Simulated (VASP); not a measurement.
# Si12N16F (a cell with a defect) in VASP: a series of runs, part 2 of 2

VASP 6.6.1.

## Step 3: Single point, PBE

The input, INCAR:

```
SYSTEM = Si12N16F
ALGO = Normal
EDIFF = 1E-6
ENCUT = 520
GGA = PE
GGA_COMPAT = .False.
ISIF = 2
ISMEAR = -1
LASPH = .True.
LCHARG = .False.
LREAL = .False.
LWAVE = .False.
NBANDS = 88
NELECT = 136.0
NELM = 120
PREC = Accurate
SIGMA = 0.01
```

The input, KPOINTS:

```
Automatic mesh
0
Gamma
  1 1 1
  0.25 0.25 0.25
```

The input, POSCAR:

```
Si12N16F
1.0
    7.6639217138      0.0000000029      0.0000000000
   -3.8319608594      6.6371508953      0.0000000000
    0.0000000000      0.0000000000      5.8525451500
Si N F
12 16 1
Direct
    0.2320949554      0.8268620588      0.3665758631
    0.4031349348      0.2294995725      0.1216528953
    0.8267336717      0.5997895927      0.1220710702
    0.1740045677      0.4059875254      0.3661872397
    0.5946271477      0.7690682969      0.3658650892
    0.7698697069      0.1743932431      0.1209371829
    0.2336538889      0.8274551999      0.8686688993
    0.4058393018      0.2331117823      0.6207152546
    0.8267565799      0.5937237375      0.6208287867
    0.1733915993      0.4066037405      0.8680320486
    0.5937348806      0.7675992598      0.8678013877
    0.7662811398      0.1730820639      0.6198505206
    0.3335715900      0.6672407075      0.3687104097
    0.6668541929      0.3347613834      0.1221133624
    0.9702325987      0.6605426799      0.3732038712
    0.3190687781      0.9704739668      0.1173032187
    0.6504346569      0.6819406386      0.1165870304
    0.3372316579      0.3080326503      0.3720769176
    0.0309058460      0.3471304182      0.1163969571
    0.6916227900      0.0297860544      0.3713262920
    0.3334197591      0.6670340714      0.8602144239
    0.6660977210      0.3333171712      0.6255743621
    0.9704499117      0.6712163451      0.8702282173
    0.2988060565      0.9714958378      0.6181613186
    0.6723947379      0.7018136008      0.6171357164
    0.3283077771      0.2993263979      0.8701843767
    0.0294339654      0.3287551619      0.6171635783
    0.7008966583      0.0295527376      0.8690614034
   -0.0013383172     -0.0065065591      0.1786038208
```

Potentials or basis: VASP PAW PBE potentials, release 64 (Si, N, F).

On the command line:

```
cat potpaw_PBE.64/Si/POTCAR potpaw_PBE.64/N/POTCAR potpaw_PBE.64/F/POTCAR > POTCAR
mpirun -np 1 vasp_std > vasp.out
```

OUTCAR:

```text
SYSTEM = Si12N16F
   EDIFF = 1E-6
   ENCUT = 520
   GGA = PE
   ISIF = 2
   ISMEAR = -1
   LASPH = .True.
   LREAL = .False.
   NELECT = 136.0
   NELM = 120
   PREC = Accurate

 ion  position               nearest neighbor table
   1  0.232  0.827  0.367-  16 1.75  13 1.75  24 1.76  15 1.76   7 2.91   7 2.94   5 3.02   4 3.03
                             2 3.04   3 3.05   9 3.08   8 3.09
   2  0.403  0.229  0.122-  18 1.75  16 1.75  26 1.76  14 1.76   8 2.92   8 2.93   1 3.04   6 3.04
                             4 3.06   7 3.06   3 3.06  10 3.09
   3  0.827  0.600  0.122-  17 1.75  15 1.75  23 1.76  14 1.77   9 2.92   9 2.93   5 3.03   1 3.05
                            11 3.06   2 3.06   6 3.07   7 3.09
   4  0.174  0.406  0.366-  19 1.75  13 1.75  18 1.75  27 1.75  10 2.92  10 2.94   5 3.03   1 3.03
                             6 3.05   2 3.06   8 3.08  12 3.09
   5  0.595  0.769  0.366-  17 1.74  13 1.75  20 1.75  25 1.76  11 2.91  11 2.94   1 3.02   4 3.03
                             3 3.03   6 3.06  12 3.07   9 3.10
   6  0.770  0.174  0.121-  20 1.75  28 1.76  14 1.76  19 1.76  12 2.92  12 2.93   2 3.04   4 3.05
                             5 3.06   3 3.07  10 3.07  11 3.09
   7  0.234  0.827  0.869-  16 1.74  21 1.74  24 1.75  23 1.76   1 2.91   1 2.94  11 3.02  10 3.02
                             2 3.06   8 3.07   9 3.07   3 3.09
   8  0.406  0.233  0.621-  18 1.74  22 1.74  26 1.74  24 1.75   2 2.92   2 2.93  12 3.02   9 3.02
                            10 3.07   7 3.07   4 3.08   1 3.09
   9  0.827  0.594  0.621-  15 1.73  23 1.74  22 1.74  25 1.75   3 2.92   3 2.93  12 3.02   8 3.02
[... 8 lines left out ...]
  14  0.667  0.335  0.122-   6 1.76   2 1.76   3 1.77
  15  0.970  0.661  0.373-   9 1.73   3 1.75   1 1.76
  16  0.319  0.970  0.117-   7 1.74   1 1.75   2 1.75
  17  0.650  0.682  0.117-  11 1.74   5 1.74   3 1.75
  18  0.337  0.308  0.372-   8 1.74   4 1.75   2 1.75
[... 8 lines left out ...]
  27  0.029  0.329  0.617-  10 1.75   4 1.75  12 1.76
  28  0.701  0.030  0.869-  12 1.74  11 1.75   6 1.76
  29  0.999  0.993  0.179-

  LATTYP: Found a hexagonal cell.
 ALAT       =     7.6639217138
 C/A-ratio  =     0.7636488692

  Lattice vectors:

 A1 = (   7.6639217138,   0.0000000029,   0.0000000000)
 A2 = (  -3.8319608594,   6.6371508953,   0.0000000000)
 A3 = (   0.0000000000,   0.0000000000,   5.8525451500)

Analysis of symmetry for initial positions (statically):
=====================================================================
 Subroutine PRICEL returns:
 Original cell was already a primitive cell.

 Routine SETGRP: Setting up the symmetry group for a
 hexagonal supercell.

 Subroutine GETGRP returns: Found  1 space group operations
 (whereof  1 operations were pure point group operations)
 out of a pool of 24 trial point group operations.

The static configuration has the point symmetry C_1 .

Analysis of symmetry for dynamics (positions and initial velocities):
=====================================================================
 Subroutine PRICEL returns:
 Original cell was already a primitive cell.

 Routine SETGRP: Setting up the symmetry group for a
 hexagonal supercell.

 Subroutine GETGRP returns: Found  1 space group operations
 (whereof  1 operations were pure point group operations)
 out of a pool of 24 trial point group operations.

The dynamic configuration has the point symmetry C_1 .

 Subroutine INISYM returns: Found  1 space group operations
 (whereof  1 operations are pure point group operations),
 and found     1 'primitive' translations

----------------------------------------------------------------------------------------

                                     Primitive cell

[... 109 lines left out ...]
   total plane-waves  NPLWV = 172800
   dimension x,y,z NGX =    60 NGY =   60 NGZ =   48
   dimension x,y,z NGXF=   120 NGYF=  120 NGZF=   96
   ions per type =              12  16   1
   NGX,Y,Z   is equivalent  to a cutoff of  13.02, 13.02, 13.63 a.u.
   NGXF,Y,Z  is equivalent  to a cutoff of  26.03, 26.03, 27.27 a.u.
 SYSTEM =  Si12N16F
   PREC   = accura    normal or accurate (medium, high low for compatibility)
   ISTART =      0    job   : 0-new  1-cont  2-samecut
   ICHARG =      2    charge: 1-file 2-atom 10-const
   ISPIN  =      1    spin polarized calculation?
   LNONCOLLINEAR =      F non collinear calculations
   LSORBIT =      F    spin-orbit coupling
   LASPH  =      T    aspherical Exc in radial PAW
   ENCUT  =  520.0 eV  38.22 Ry    6.18 a.u.  14.25 14.25 10.88*2*pi/ulx,y,z
   NELM   =    120;   NELMIN=  2; NELMDL= -5     # of ELM steps
   EDIFF  = 0.1E-05   stopping-criterion for ELM
   LREAL  =      F    real-space projection
   EDIFFG = 0.1E-04   stopping-criterion for IOM
   NSW    =      0    number of steps for IOM
   IBRION =     -1    ionic relax: 0-MD 1-quasi-New 2-CG
   NFREE  =      0    steps in history (QN), initial steepest desc. (CG)
   ISIF   =      2    stress and relaxation
   ISYM   =      2    0-nonsym 1-usesym 2-fastsym
   POTIM  = 0.5000    time-step for ionic-motion
   TEBEG  =    0.0;   TEEND  =   0.0 temperature during run
   PSTRESS=    0.0 pullay stress
   NELECT =     136.0000    total number of electrons
   NUPDOWN=      -1.0000    fix difference up-down
   EMIN   =  10.00;   EMAX   =-10.00  energy-range for DOS
   EFERMI =   0.00;   METHOD = LEGACY
   ISMEAR =    -1;   SIGMA  =   0.01  broadening in eV -4-tet -1-fermi 0-gaus
   EFERMI_NEDOS =   21; number of points for ismear=-14 and -15
   IALGO  =     38    algorithm
   IMIX   =      4    mixing-type and parameters
     AMIX     =   0.40;   BMIX     =  1.00
     AMIX_MAG =   1.60;   BMIX_MAG =  1.00
  volume/ion in A,a.u.               =      10.27        69.27
  Fermi-wavevector in a.u.,A,eV,Ry     =   1.260846  2.382653 21.629617  1.589732
  Thomas-Fermi vector in A             =   2.394335
   LORBIT       =      0    0 simple, 1 ext, 2 COOP (PROOUT), +10 PAW based schemes
   GGA     = PE    functional components
   LHFCALC =     F    Hartree Fock is set to
   AEXX    =    0.0000 exact exchange contribution
   IVDW    =     0    specifies the selected vdW correction
   LEPSILON=     F    determine dielectric tensor
   LRPA    =     F    only Hartree local field effects (RPA)
 non-spin polarized calculation
  energy-cutoff  :      520.00
  volume of cell :      297.70
 maximum number of plane-waves:      8005
 NGX is ok and might be reduce to    60
   NGX = 29   NGY = 29   NGZ = 21

 number of electron     135.9999998 magnetization

 Free energy of the ion-electron system (eV)
  ---------------------------------------------------
  ext. energy  EPLUGINS =         0.00000000
  ---------------------------------------------------
  free energy    TOTEN  =      -224.36516698 eV

  energy without entropy =     -224.36516698  energy(sigma->0) =     -224.36516698

 E-fermi :   6.9928     XC(G=0): -10.9813

 val. band max:        6.7323203556   @ k =  -0.2500   0.5000   0.2500
 cond. band min:      11.3859780248   @ k =   0.5000  -0.2500   0.2500
 fundamental gap:      4.6536576692
 Fermi energy:         6.9928165105

 k-point     1 :       0.2500    0.2500    0.2500
  band No.  band energies     occupation
      1     -12.6695      2.00000
      2     -10.9091      2.00000
      3     -10.4800      2.00000
      4     -10.2940      2.00000
      5      -9.6711      2.00000
      6      -9.3470      2.00000
[... 487 lines left out ...]
     79      12.9099      0.00000
     80      13.0423      0.00000
 [bands above 80 left out]

------------------------ aborting loop because EDIFF is reached ----------------------------------------

  FORCE on cell =-STRESS in cart. coord.  units (eV):
  Direction    XX          YY          ZZ          XY          YZ          ZX
  --------------------------------------------------------------------------------------
  -------------------------------------------------------------------------------------
  Total       11.1694012     10.8964259      7.9991979     -0.3841441     -0.1472198     -0.2155553
  in kB       60.1122453     58.6431280     43.0506289     -2.0674129     -0.7923173     -1.1600905
  external PRESSURE =      53.9353341 kB  Pullay stress =       0.0000000 kB

 VOLUME and BASIS-vectors are now :
 -----------------------------------------------------------------------------
  energy-cutoff  :      520.00
  volume of cell :      297.70
      direct lattice vectors                 reciprocal lattice vectors
     7.663921714  0.000000003  0.000000000     0.130481500  0.075333529  0.000000000
    -3.831960859  6.637150895  0.000000000    -0.000000000  0.150667058  0.000000000
     0.000000000  0.000000000  5.852545150     0.000000000  0.000000000  0.170865833

 POSITION                                       TOTAL-FORCE (eV/Angst)
 -----------------------------------------------------------------------------------
     -1.38975      5.48801      2.14540        -0.093831     -0.089407      0.041491
      2.21016      1.52322      0.71198        -0.031795      0.076752     -0.028913
      4.03765      3.98089      0.71443         0.056795     -0.033944     -0.010719
     -0.22217      2.69460      2.14313        -0.039103      0.030429     -0.005523
      1.61014      5.10442      2.14124         0.026658     -0.083939      0.030086
      5.23195      1.15747      0.70779         0.107426      0.107424     -0.055063
[... 21 lines left out ...]
      5.25837      0.19615      5.08622        -0.052893      0.061871      0.050396
      3.84664      6.59397      1.04529        -0.008775      0.026008     -0.031218
 -----------------------------------------------------------------------------------
    total drift:                               -0.000021      0.000150      0.000382

  FREE ENERGIE OF THE ION-ELECTRON SYSTEM (eV)
  ---------------------------------------------------
  free  energy   TOTEN  =      -224.3651669754 eV

  energy  without entropy=     -224.3651669754  energy(sigma->0) =     -224.36516698
```

Wall time 5.2 min (1 thread of Intel Xeon 8481C, shared host); peak memory 0.49 GiB.

What came out:

```yaml
Free_energy: -224.3652 eV
Largest_force: 0.164 eV/Å
```

Forces in eV/Å, atoms in the order of the input:
```
Si  -0.094 -0.089  0.041
Si  -0.032  0.077 -0.029
Si   0.057 -0.034 -0.011
Si  -0.039  0.030 -0.006
Si   0.027 -0.084  0.030
Si   0.107  0.107 -0.055
Si  -0.093 -0.103  0.033
Si  -0.045  0.099 -0.021
Si   0.022 -0.011  0.014
Si  -0.015  0.005 -0.003
Si   0.014 -0.088  0.021
Si   0.094  0.114 -0.020
N   -0.018 -0.003  0.084
N    0.042 -0.004 -0.087
N    0.066  0.117 -0.070
N    0.002 -0.098 -0.014
N   -0.040  0.028  0.001
N    0.031 -0.038  0.027
N   -0.091 -0.106  0.086
N    0.008  0.099  0.015
N   -0.018  0.017  0.083
N    0.028 -0.012 -0.081
N    0.105  0.068 -0.029
N    0.026 -0.090 -0.039
N   -0.030  0.001  0.025
N    0.037  0.003 -0.055
N   -0.088 -0.093  0.040
N   -0.053  0.062  0.050
F   -0.009  0.026 -0.031
```

Caveat: the cell carries a net charge on a neutralising background, which shifts energy and pressure; the cell is charged against a uniform background, so pressure and absolute levels hang on convention.
